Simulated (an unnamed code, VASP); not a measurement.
One calculation of Mg8O7, two programs

```
Mg O
1.0
    -4.25370    4.25370    0.00000
     0.00000    4.25370   -4.25370
    -4.25370    0.00000   -4.25370
Mg O
8 7
Cartesian
  -6.3690 4.2569 -2.1552
  -2.1622 2.1141 -4.2519
  -0.0191 4.2683 -4.2527
  -4.2753 6.3664 -2.1571
  -4.2346 2.1381 -2.1096
  -4.2435 4.2657 -4.2397
  -6.3860 6.3939 -8.4498
  -6.3618 4.2835 -6.3834
  -4.2738 4.2807 -6.3755
  -4.2295 2.1416 -4.2604
  -2.1335 4.2562 -4.2459
  -2.1089 2.0928 -2.1125
  -6.3773 6.3862 -6.3724
  -4.2392 6.3745 -4.2731
  -4.1988 4.2346 -2.1287
```

Alike in both runs: task relaxation of cell and atoms; functional PBE; k mesh 3 × 3 × 3; occupations gaussian, width 0.1 eV; no spin polarisation.

|  | VASP | unnamed code |
| --- | --- | --- |
| version | VASP 6.6.1 | unnamed code |
| potentials or method | VASP PAW PBE potentials, release 64 (Mg, O) | scalar-relativistic, plane waves, PAW |
| plane-wave cutoff (eV) | 600 | 420 |
| valence electrons in the cell | 58 | 122 |

|  | VASP | unnamed code | unnamed code less VASP |
| --- | --- | --- | --- |
| gap on the k mesh at the Fermi level, each at its own relaxed structure (eV) | 2.76 | 2.72 | -0.035 |
| relaxed volume (Å³/atom) | 10.35 | 10.42 | +0.074 |
| relaxed length of the cell vector where the two differ most in proportion (Å) | 6.031 | 6.045 | +0.0140 |

VASP's potentials hold 58 valence electrons a cell and the unnamed code's 122, so a difference there can come from the potentials and not from the codes.

The k mesh is coarse, so the values compare programs but aren't converged.

Cost of the runs:

- unnamed code: 16 s of wall time on 4 threads of an Intel Xeon Platinum 8488C (Sapphire Rapids), started by `dft run input.yaml --threads 4 --pin off --max-ram 9216MiB --backend cpu --events-out ev --progress --plain --runs-dir out`.

Each run was timed once on a shared host, so it is rough. The unnamed code's time covers its whole relaxation, of 4 steps. The unnamed code was a development build.
